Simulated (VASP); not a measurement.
Input of a VASP 6.6.1 run:

File INCAR:

```
SYSTEM = MgO
  PREC = Accurate
  ENCUT = 520
  EDIFF = 1E-6
  ISMEAR = -1
  SIGMA = 0.05
  LREAL = Auto
  LASPH = .True.
  NELM = 60
  ALGO = Normal
  ISIF = 2
  LWAVE = .False.
  LCHARG = .False.
  GGA = PE
  NBANDS = 46
```

The input KPOINTS:

```
regular mesh
0
Gamma
  2 2 2
  0 0 0
```

The input POSCAR:

```
MgO
1.0
    0.0000000000      4.4041000000      4.4041000000
    4.4041000000      0.0000000000      4.4041000000
    4.4041000000      4.4041000000      0.0000000000
Mg O
8 8
Direct
    0.0357280716      0.0076406076     -0.0233532390
   -0.0179718898     -0.0053018778      0.5334234009
   -0.0056765287      0.4963783747      0.0170522922
   -0.0265207420      0.5058468245      0.5087532072
    0.5058127654     -0.0042346904      0.0040076293
    0.5226834086     -0.0068458936      0.4938239368
    0.5068345405      0.5025203787     -0.0208555664
    0.4663495379      0.5137599055      0.4752957471
    0.2713040122      0.2057514589      0.2723030812
    0.2582820554      0.2537635385      0.7436706705
    0.2432733135      0.7300015894      0.2308076565
    0.2384255580      0.7489044300      0.7264480825
    0.7634590495      0.2338843351      0.2913989237
    0.7677050930      0.2760950024      0.7433187257
    0.7505960355      0.7756635862      0.2272200904
    0.7263799641      0.7610749075      0.7828500715
```

Potentials or basis: VASP PAW PBE potentials, release 64 (Mg, O).

Run with:

```sh
$ cat potpaw_PBE.64/Mg/POTCAR potpaw_PBE.64/O/POTCAR > POTCAR
$ mpirun -np 1 vasp_std > vasp.out
```

(1) What does it give for the pressure?

(2) What does it give for the band gap on the k mesh?

Answers

(1) -9.4 GPa.

(2) 3.25 eV.

Caveat: the k points lie up to 0.62 Å⁻¹ apart; forces of over 1 eV/Å act on the atoms, so gaps and moduli don't describe the material at rest.

The PBE single point behind this (16 atoms in its input) took 68 s of wall time on one MPI rank of AMD EPYC 9R45 (Zen 5). The host was shared with other jobs, which can slow a run.
